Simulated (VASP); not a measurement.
# SnTe (F-43m) in VASP: a series of runs

SnTe is run at these levels: PBEsol, LDA; tasks: single point.

Everything below comes from runs of VASP 6.6.1. Logs are shortened: lines on timing, memory, paths and dates and some standing lists are left out, and cuts for length are marked.

## 1. The cell of the first run

Symmetry: F-43m, No. 216, cubic system. Conventional cell: a = 7.168 Å, b = 7.168 Å, c = 7.168 Å, α = 90.00°, β = 90.00°, γ = 90.00°. Within 4.1 Å of Sn (site symmetry -43m) lie 4 Te at 3.10 Å. Te (site symmetry -43m) has 4 Sn at 3.10 Å within 4.1 Å.

## 2. Single point, PBEsol

File INCAR:

```
  ALGO = Normal
  EDIFF = 1E-6
  ENCUT = 500
  GGA = PS
  GGA_COMPAT = False
  ISIF = 2
  ISMEAR = -1
  LASPH = True
  LCHARG = True
  LELF = True
  LREAL = False
  LVHAR = True
  LWAVE = False
  NBANDS = 17
  NELM = 120
  PREC = Accurate
  SIGMA = 0.02
```

File KPOINTS:

```
k-points
0
Gamma
  4 4 4
```

File POSCAR:

```
SnTe
1.0
    0.0000000000      3.5839840137      3.5839840137
    3.5839840137      0.0000000000      3.5839840137
    3.5839840137      3.5839840137      0.0000000000
Sn Te
1 1
Direct
    0.0000000000      0.0000000000      0.0000000000
    0.2500000000      0.2500000000      0.2500000000
```

Potentials or basis: VASP PAW PBE potentials, release 64 (Sn_d, Te).

Launch:

```console
> cat potpaw_PBE.64/Sn_d/POTCAR potpaw_PBE.64/Te/POTCAR > POTCAR
> mpirun -np 1 vasp_std > vasp.out
```

OUTCAR:

```text
EDIFF = 1E-6
   ENCUT = 500
   GGA = PS
   ISIF = 2
   ISMEAR = -1
   LASPH = True
   LREAL = False
   NELM = 120
   PREC = Accurate

 ion  position               nearest neighbor table
   1  0.000  0.000  0.000-   2 3.10   2 3.10   2 3.10   2 3.10
   2  0.250  0.250  0.250-   1 3.10   1 3.10   1 3.10   1 3.10

  LATTYP: Found a face centered cubic cell.
 ALAT       =     7.1679680274

  Lattice vectors:

 A1 = (   0.0000000000,   3.5839840137,   3.5839840137)
 A2 = (   3.5839840137,   0.0000000000,   3.5839840137)
 A3 = (   3.5839840137,   3.5839840137,   0.0000000000)

Analysis of symmetry for initial positions (statically):
=====================================================================
 Subroutine PRICEL returns:
 Original cell was already a primitive cell.

 Routine SETGRP: Setting up the symmetry group for a
 face centered cubic supercell.

 Subroutine GETGRP returns: Found 24 space group operations
 (whereof 24 operations were pure point group operations)
 out of a pool of 48 trial point group operations.

The static configuration has the point symmetry T_d .

Analysis of symmetry for dynamics (positions and initial velocities):
=====================================================================
 Subroutine PRICEL returns:
 Original cell was already a primitive cell.

 Routine SETGRP: Setting up the symmetry group for a
 face centered cubic supercell.

 Subroutine GETGRP returns: Found 24 space group operations
 (whereof 24 operations were pure point group operations)
 out of a pool of 48 trial point group operations.

The dynamic configuration has the point symmetry T_d .

 Subroutine INISYM returns: Found 24 space group operations
 (whereof 24 operations are pure point group operations),
 and found     1 'primitive' translations

----------------------------------------------------------------------------------------

                                     Primitive cell

  volume of cell :      92.0721

  direct lattice vectors                    reciprocal lattice vectors
     0.000000000  3.583984014  3.583984014    -0.139509551  0.139509551  0.139509551
     3.583984014  0.000000000  3.583984014     0.139509551 -0.139509551  0.139509551
     3.583984014  3.583984014  0.000000000     0.139509551  0.139509551 -0.139509551

  length of vectors
     5.068518800  5.068518800  5.068518800     0.241637630  0.241637630  0.241637630

  position of ions in fractional coordinates (direct lattice)
     0.000000000  0.000000000  0.000000000
     0.250000000  0.250000000  0.250000000

  ion indices of the primitive-cell ions
   primitive index   ion index
                 1           1
                 2           2

----------------------------------------------------------------------------------------

 KPOINTS: k-points

Automatic generation of k-mesh.
 Grid dimensions read from file:
 generate k-points for:    4    4    4

 Generating k-lattice:

  Cartesian coordinates                     Fractional coordinates (reciprocal lattice)
    -0.034877388  0.034877388  0.034877388     0.250000000  0.000000000  0.000000000
     0.034877388 -0.034877388  0.034877388     0.000000000  0.250000000  0.000000000
     0.034877388  0.034877388 -0.034877388     0.000000000  0.000000000  0.250000000

  Length of vectors
     0.060409408  0.060409408  0.060409408

  Shift w.r.t. Gamma in fractional coordinates (k-lattice)
     0.000000000  0.000000000  0.000000000

 Subroutine IBZKPT returns following result:
 ===========================================

 Found      8 irreducible k-points:

 Following reciprocal coordinates:
            Coordinates               Weight
  0.000000  0.000000  0.000000      1.000000
  0.250000  0.000000  0.000000      8.000000
  0.500000  0.000000  0.000000      4.000000
  0.250000  0.250000  0.000000      6.000000
  0.500000  0.250000  0.000000     24.000000
 -0.250000  0.250000  0.000000     12.000000
  0.500000  0.500000  0.000000      3.000000
 -0.250000  0.500000  0.250000      6.000000
   k-points           NKPTS =      8   k-points in BZ     NKDIM =      8   number of bands    NBANDS=     17
   number of dos      NEDOS =    301   number of ions     NIONS =      2
   total plane-waves  NPLWV =  64000
   dimension x,y,z NGX =    40 NGY =   40 NGZ =   40
   dimension x,y,z NGXF=    80 NGYF=   80 NGZF=   80
   ions per type =               1   1
   NGX,Y,Z   is equivalent  to a cutoff of  13.12, 13.12, 13.12 a.u.
   NGXF,Y,Z  is equivalent  to a cutoff of  26.24, 26.24, 26.24 a.u.
 SYSTEM =  unknown system
   PREC   = accura    normal or accurate (medium, high low for compatibility)
   ISTART =      0    job   : 0-new  1-cont  2-samecut
   ICHARG =      2    charge: 1-file 2-atom 10-const
   ISPIN  =      1    spin polarized calculation?
   LNONCOLLINEAR =      F non collinear calculations
   LSORBIT =      F    spin-orbit coupling
   LASPH  =      T    aspherical Exc in radial PAW
   ENCUT  =  500.0 eV  36.75 Ry    6.06 a.u.   9.24  9.24  9.24*2*pi/ulx,y,z
   NELM   =    120;   NELMIN=  2; NELMDL= -5     # of ELM steps
   EDIFF  = 0.1E-05   stopping-criterion for ELM
   LREAL  =      F    real-space projection
   EDIFFG = 0.1E-04   stopping-criterion for IOM
   NSW    =      0    number of steps for IOM
   IBRION =     -1    ionic relax: 0-MD 1-quasi-New 2-CG
   NFREE  =      0    steps in history (QN), initial steepest desc. (CG)
   ISIF   =      2    stress and relaxation
   ISYM   =      2    0-nonsym 1-usesym 2-fastsym
   POTIM  = 0.5000    time-step for ionic-motion
   TEBEG  =    0.0;   TEEND  =   0.0 temperature during run
   PSTRESS=    0.0 pullay stress
   NELECT =      20.0000    total number of electrons
   NUPDOWN=      -1.0000    fix difference up-down
   EMIN   =  10.00;   EMAX   =-10.00  energy-range for DOS
   EFERMI =   0.00;   METHOD = LEGACY
   ISMEAR =    -1;   SIGMA  =   0.02  broadening in eV -4-tet -1-fermi 0-gaus
   EFERMI_NEDOS =   21; number of points for ismear=-14 and -15
   IALGO  =     38    algorithm
   IMIX   =      4    mixing-type and parameters
     AMIX     =   0.40;   BMIX     =  1.00
     AMIX_MAG =   1.60;   BMIX_MAG =  1.00
  volume/ion in A,a.u.               =      46.04       310.67
  Fermi-wavevector in a.u.,A,eV,Ry     =   0.984107  1.859692 13.176774  0.968466
  Thomas-Fermi vector in A             =   2.115314
   LORBIT       =      0    0 simple, 1 ext, 2 COOP (PROOUT), +10 PAW based schemes
   GGA     = PS    functional components
   LHFCALC =     F    Hartree Fock is set to
   AEXX    =    0.0000 exact exchange contribution
   IVDW    =     0    specifies the selected vdW correction
   LEPSILON=     F    determine dielectric tensor
   LRPA    =     F    only Hartree local field effects (RPA)
 non-spin polarized calculation
  energy-cutoff  :      500.00
  volume of cell :       92.07
 maximum number of plane-waves:      2362
 NGX is ok and might be reduce to    40

 number of electron      20.0000005 magnetization

 Free energy of the ion-electron system (eV)
  ---------------------------------------------------
  ext. energy  EPLUGINS =         0.00000000
  ---------------------------------------------------
  free energy    TOTEN  =        -7.63332107 eV

  energy without entropy =       -7.62981290  energy(sigma->0) =       -7.63156699

 E-fermi :   3.2566     XC(G=0):  -7.7501

 val. band max:        3.2473535839   @ k =  -0.2500   0.5000   0.2500
 cond. band min:       3.4940679413   @ k =   0.2500   0.2500   0.0000
 fundamental gap:      0.2467143574
 Fermi energy:         3.2566439274

 k-point     1 :       0.0000    0.0000    0.0000
  band No.  band energies     occupation
      1     -18.4777      2.00000
      2     -18.4777      2.00000
      3     -18.4777      2.00000
      4     -18.4670      2.00000
      5     -18.4670      2.00000
      6      -8.4865      2.00000
[... 9 lines left out ...]
     16       9.6355      0.00000
     17      10.7355      0.00000

 k-point     2 :       0.2500    0.0000    0.0000
  band No.  band energies     occupation
      1     -18.4785      2.00000
      2     -18.4769      2.00000
      3     -18.4769      2.00000
      4     -18.4670      2.00000
      5     -18.4670      2.00000
      6      -8.2368      2.00000
[... 9 lines left out ...]
     16       9.0224      0.00000
     17      10.2665      0.00000

 k-point     3 :       0.5000    0.0000    0.0000
  band No.  band energies     occupation
      1     -18.4792      2.00000
      2     -18.4762      2.00000
      3     -18.4762      2.00000
      4     -18.4668      2.00000
      5     -18.4668      2.00000
      6      -7.9251      2.00000
[... 9 lines left out ...]
     16      10.0844      0.00000
     17      10.0844      0.00000

 k-point     4 :       0.2500    0.2500    0.0000
  band No.  band energies     occupation
      1     -18.4797      2.00000
      2     -18.4761      2.00000
      3     -18.4761      2.00000
      4     -18.4674      2.00000
      5     -18.4665      2.00000
      6      -8.1476      2.00000
[... 9 lines left out ...]
     16      10.2481      0.00000
     17      12.0232      0.00000

 k-point     5 :       0.5000    0.2500    0.0000
  band No.  band energies     occupation
      1     -18.4802      2.00000
      2     -18.4755      2.00000
      3     -18.4753      2.00000
      4     -18.4674      2.00000
      5     -18.4665      2.00000
      6      -7.8195      2.00000
[... 9 lines left out ...]
     16      10.3512      0.00000
     17      11.2063      0.00000

 k-point     6 :      -0.2500    0.2500    0.0000
  band No.  band energies     occupation
      1     -18.4794      2.00000
      2     -18.4760      2.00000
      3     -18.4760      2.00000
      4     -18.4670      2.00000
      5     -18.4669      2.00000
      6      -7.9352      2.00000
[... 9 lines left out ...]
     16      10.0203      0.00000
     17      11.2855      0.00000

 k-point     7 :       0.5000    0.5000    0.0000
  band No.  band energies     occupation
      1     -18.4817      2.00000
      2     -18.4745      2.00000
      3     -18.4745      2.00000
      4     -18.4679      2.00000
      5     -18.4661      2.00000
      6      -7.6972      2.00000
[... 9 lines left out ...]
     16      11.3852      0.00000
     17      11.3852      0.00000

 k-point     8 :      -0.2500    0.5000    0.2500
  band No.  band energies     occupation
      1     -18.4804      2.00000
      2     -18.4758      2.00000
      3     -18.4745      2.00000
      4     -18.4674      2.00000
      5     -18.4665      2.00000
      6      -7.6937      2.00000
[... 9 lines left out ...]
     16      11.0765      0.00000
     17      11.0896      0.00000

------------------------ aborting loop because EDIFF is reached ----------------------------------------

  FORCE on cell =-STRESS in cart. coord.  units (eV):
  Direction    XX          YY          ZZ          XY          YZ          ZX
  --------------------------------------------------------------------------------------
  -------------------------------------------------------------------------------------
  Total       -0.7785298     -0.7785298     -0.7785298      0.0000000      0.0000000     -0.0000000
  in kB      -13.5474522    -13.5474522    -13.5474522      0.0000000      0.0000000     -0.0000000
  external PRESSURE =     -13.5474522 kB  Pullay stress =       0.0000000 kB

 VOLUME and BASIS-vectors are now :
 -----------------------------------------------------------------------------
  energy-cutoff  :      500.00
  volume of cell :       92.07
      direct lattice vectors                 reciprocal lattice vectors
     0.000000000  3.583984014  3.583984014    -0.139509551  0.139509551  0.139509551
     3.583984014  0.000000000  3.583984014     0.139509551 -0.139509551  0.139509551
     3.583984014  3.583984014  0.000000000     0.139509551  0.139509551 -0.139509551

 POSITION                                       TOTAL-FORCE (eV/Angst)
 -----------------------------------------------------------------------------------
      0.00000      0.00000      0.00000        -0.000000     -0.000000     -0.000000
      1.79199      1.79199      1.79199         0.000000      0.000000      0.000000
 -----------------------------------------------------------------------------------
    total drift:                               -0.000000     -0.000000     -0.000000

  FREE ENERGIE OF THE ION-ELECTRON SYSTEM (eV)
  ---------------------------------------------------
  free  energy   TOTEN  =        -7.6333210731 eV

  energy  without entropy=       -7.6298129025  energy(sigma->0) =       -7.63156699
```

Wall time 28 s (1 thread of Intel Xeon 8481C, shared host); peak memory 0.23 GiB.

Results:

| Item | Value |
| --- | --- |
| Free energy | -7.6333 eV |
| Pressure | -1.4 GPa |
| Band gap on the k mesh | zero (bands 10 and 11 overlap by 0.02 eV) |

Levels at points of the mesh, in eV from the Fermi level:
```
           k point  band 8  band 9  band 10  band 11  band 12  band 13
(0.00, 0.00, 0.00)   -2.05   -2.05    -2.05     0.94     0.94     0.94
(0.50, 0.00, 0.00)   -2.60   -2.60    -2.15     1.75     1.75     3.40
(0.50, 0.50, 0.00)   -3.27   -3.27    -0.77    -0.02     3.91     3.91
```

Caveat: the k points lie up to 0.38 Å⁻¹ apart; the structure was generated, so it needn't be the stable form of SnTe; semilocal functionals underestimate gaps, and a narrow one can read as zero; the PAW data sets were made with another functional, which shifts forces and pressure a little; spin-orbit coupling is left out, which moves the levels of the heavy elements.

[end of part 1 of 2]

The gap in the log of VASP goes by the Fermi energy; the results here count the filled bands.